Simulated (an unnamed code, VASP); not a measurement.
Zr2HS4 in VASP and in the unnamed code

The input INCAR:

```
SYSTEM = Zr2HS4
PREC = Accurate
ENCUT = 400
EDIFF = 1E-6
ISMEAR = 0
SIGMA = 0.05
LREAL = .False.
LASPH = .True.
NELM = 120
ALGO = Normal
ISIF = 2
LWAVE = .False.
LCHARG = .False.
LDIPOL = .True.
IDIPOL = 3
DIPOL = 0.5 0.5 0.281
GGA = PE
IVDW = 12
NBANDS = 62
GGA_COMPAT = .False.
NELMDL = -8
```

Contents of KPOINTS:

```
regular mesh
0
Gamma
  6 6 1
  0 0 0
```

The input POSCAR:

```
Zr2HS4
1.0
    7.2976778227      0.0000000000      0.0000000000
   -3.6488389114      6.3199743831      0.0000000000
    0.0000000000      0.0000000000     20.9171506047
S Zr H
8 4 2
Direct
    0.3333333333      0.1666666667      0.1912306354
    0.3333333333      0.6666666667      0.1912306354
    0.8333333333      0.1666666667      0.1912306354
    0.8333333333      0.6666666667      0.1912306354
    0.1666666667      0.3333333333      0.3306927762
    0.1666666667      0.8333333333      0.3306927762
    0.6666666667      0.3333333333      0.3306927762
    0.6666666667      0.8333333333      0.3306927762
    0.0000000000      0.0000000000      0.2609617058
    0.0000000000      0.5000000000      0.2609617058
    0.5000000000      0.0000000000      0.2609617058
    0.5000000000      0.5000000000      0.2609617058
    0.3909545371      0.7819090743      0.3981015752
    0.4423787962      0.8847575924      0.3981015752
```

Input for the unnamed code:

```yaml
crystal:
  lattice:
    - [7.2976778227, 0.0, 0.0]
    - [-3.6488389114, 6.3199743831, 0.0]
    - [0.0, 0.0, 20.9171506047]
  atoms:
    - { symbol: S, position: [0.3333333333, 0.1666666667, 0.1912306354] }
    - { symbol: S, position: [0.3333333333, 0.6666666667, 0.1912306354] }
    - { symbol: S, position: [0.8333333333, 0.1666666667, 0.1912306354] }
    - { symbol: S, position: [0.8333333333, 0.6666666667, 0.1912306354] }
    - { symbol: Zr, position: [0.0, 0.0, 0.2609617058] }
    - { symbol: Zr, position: [0.0, 0.5, 0.2609617058] }
    - { symbol: Zr, position: [0.5, 0.0, 0.2609617058] }
    - { symbol: Zr, position: [0.5, 0.5, 0.2609617058] }
    - { symbol: S, position: [0.1666666667, 0.3333333333, 0.3306927762] }
    - { symbol: S, position: [0.1666666667, 0.8333333333, 0.3306927762] }
    - { symbol: S, position: [0.6666666667, 0.3333333333, 0.3306927762] }
    - { symbol: S, position: [0.6666666667, 0.8333333333, 0.3306927762] }
    - { symbol: H, position: [0.3909545371, 0.7819090743, 0.3981015752] }
    - { symbol: H, position: [0.4423787962, 0.8847575924, 0.3981015752] }
basis:
  ecutwfc: 420
kpoints:
  mp_grid: { grid: [6, 6, 1] }
hamiltonian:
  xc: pbe
  pseudopotentials: { kind: paw, paw: { folder: soft_1 } }
  dispersion: d3bj
scf:
  occupations: { method: gaussian, width: 0.05 }
output:
  forces: true
  eigenvalues: true
efield:
  axis: 3
  dipole_correction: true
  ramp_width: 0.04
```

Alike in both runs: task single point; functional PBE; dispersion D3(BJ); k mesh 6 × 6 × 1; occupations gaussian, width 0.05 eV; no spin polarisation.

|  | VASP | unnamed code |
| --- | --- | --- |
| version | VASP 6.6.1 | unnamed code |
| potentials or method | VASP PAW PBE potentials, release 64 (S, Zr_sv, H) | scalar-relativistic, plane waves, PAW |
| plane-wave cutoff (eV) | 400 | 420 |
| valence electrons in the cell | 98 | 98 |

VASP gave:

* gap on the k mesh at the Fermi level (eV): 1.09
* least direct gap on the mesh (eV): 1.09
* rms of the force components (eV/Å): 1.052

**Question.** Which values does the unnamed code return?

**Answer.** gap on the k mesh at the Fermi level (eV): 1.09; least direct gap on the mesh (eV): 1.09; rms of the force components (eV/Å): 1.047.

Cost of the runs:

- unnamed code: 85 s of wall time on 2 threads of an Arm Neoverse N1, started by `dft run input.yaml --threads 2 --pin off --max-ram 6144MiB --backend cpu --events-out ev --progress --plain --runs-dir out`.

Each time is that of a single run on a host shared with other jobs, which can slow it. A time includes anything else that the run computed. The unnamed code was a development build. These times show the scale of the cost.
